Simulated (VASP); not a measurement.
Set up this calculation in VASP 6.6.1, as the native input.

```
Task                   : single point
Functional             : PBEsol
Potentials or basis    : VASP PAW PBE potentials, release 64 (Sc_sv, H, O)
Cutoff                 : 600 eV
k mesh                 : 5 × 5 × 3
Occupations            : gaussian, width 0.01 eV
Spin                   : no spin polarisation
Dipole correction      : no
Further INCAR settings : ALGO = Normal; EDIFF = 1e-06; NBANDS = 34
```

The structure of ScHO2 lies in POSCAR:

```
ScHO2
1.0
    3.4019080000      0.0000000000      0.0000000000
    0.6027560000      3.8103300000      0.0000000000
    1.0441050000      0.3434470000      7.0871870000
Sc H O
2 2 4
Direct
    0.5888210000      0.1878450000      0.6835640000
    0.4345550000      0.8068050000      0.3063680000
    0.0285710000      0.4724810000      0.4869340000
    0.0199170000      0.0308070000      0.9756270000
    0.2844590000      0.2920350000      0.4312430000
    0.7057740000      0.7049190000      0.5722970000
    0.0586020000      0.1593440000      0.8411560000
    0.9575560000      0.8478570000      0.1633240000
```

The input as run:

INCAR

```
SYSTEM = ScHO2
PREC = Accurate
ENCUT = 600
EDIFF = 1E-6
ISMEAR = 0
SIGMA = 0.01
LREAL = .False.
LASPH = .True.
NELM = 120
ALGO = Normal
ISIF = 2
LWAVE = .False.
LCHARG = .False.
GGA = PS
NBANDS = 34
GGA_COMPAT = .False.
```

KPOINTS

```
regular mesh
0
Gamma
  5 5 3
  0 0 0
```

Potentials or basis: VASP PAW PBE potentials, release 64 (Sc_sv, H, O).

Run with:

```bash
$ cat potpaw_PBE.64/Sc_sv/POTCAR potpaw_PBE.64/H/POTCAR potpaw_PBE.64/O/POTCAR > POTCAR
$ mpirun -np 1 vasp_std > vasp.out
```

Results of the run:

The pressure is -3.1 GPa and the largest force is 0.466 eV/Å. The band gap on the k mesh is 4.55 eV (least direct gap 4.57 eV).

Caveat: the cell stands under tension; the PAW data sets were made with another functional, which shifts forces and pressure a little.

Run time: 3 min on 1 thread of Intel(R) Xeon(R) Processor (Emerald Rapids) (shared host), peak memory 0.3 GiB.
